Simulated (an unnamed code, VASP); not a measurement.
# One calculation of GeSe, two programs

```
Ge Se
1.0
    10.80079    0.00000    0.00000
     0.00000    3.86313    0.00000
     0.00000    0.00000    4.25301
Ge Se
4 4
Direct
  0.12204 0.75000 0.89532
  0.62204 0.75000 0.60468
  0.37796 0.25000 0.39532
  0.87796 0.25000 0.10468
  0.85615 0.75000 0.50589
  0.35615 0.75000 0.99411
  0.64385 0.25000 0.00589
  0.14385 0.25000 0.49411
```

Alike in both runs: task single point; functional PBEsol; k mesh 2 × 6 × 6; occupations gaussian, width 0.02 eV; no spin polarisation.

```csv
,VASP,unnamed code
version,VASP 6.6.1,unnamed code
potentials or method,"VASP PAW PBE potentials, release 64 (Ge_d, Se)","plane-wave PAW, scalar-relativistic"
plane-wave cutoff (eV),500,420
valence electrons in the cell,80,120
```

|  | VASP | unnamed code | unnamed code less VASP |
| --- | --- | --- | --- |
| gap on the k mesh at the Fermi level (eV) | 0.38 | 0.39 | +0.008 |
| pressure (GPa) | 0.0 | 0.0 | -0.06 |
| rms of the force components (eV/Å) | 0.009 | 0.002 | -0.0070 |

VASP's potentials were made for PBE, not for PBEsol, and the unnamed code warns of the same on its side. Atom by atom the forces differ by 0.010 eV/Å (rms over components). VASP's potentials hold 80 valence electrons a cell and the unnamed code's 120, so a difference there can come from the potentials and not from the codes.

How long it took:

|  | VASP | unnamed code |
| --- | --- | --- |
| wall time | not given | 8.9 s |
| run on | 1 core | 4 threads |
| processor | virtual AMD Turin | Intel Xeon at 2.6 GHz (Ice Lake) |
| launch command | `mpirun -np 1 vasp_std > vasp.out` | `dft run input.yaml --threads 4 --pin off --max-ram 6144MiB --backend cpu --events-out ev --progress --plain --runs-dir out` |

Each time is that of a single run on a shared host, so it is rough. A time includes anything else that the run computed. The unnamed code was a development build.
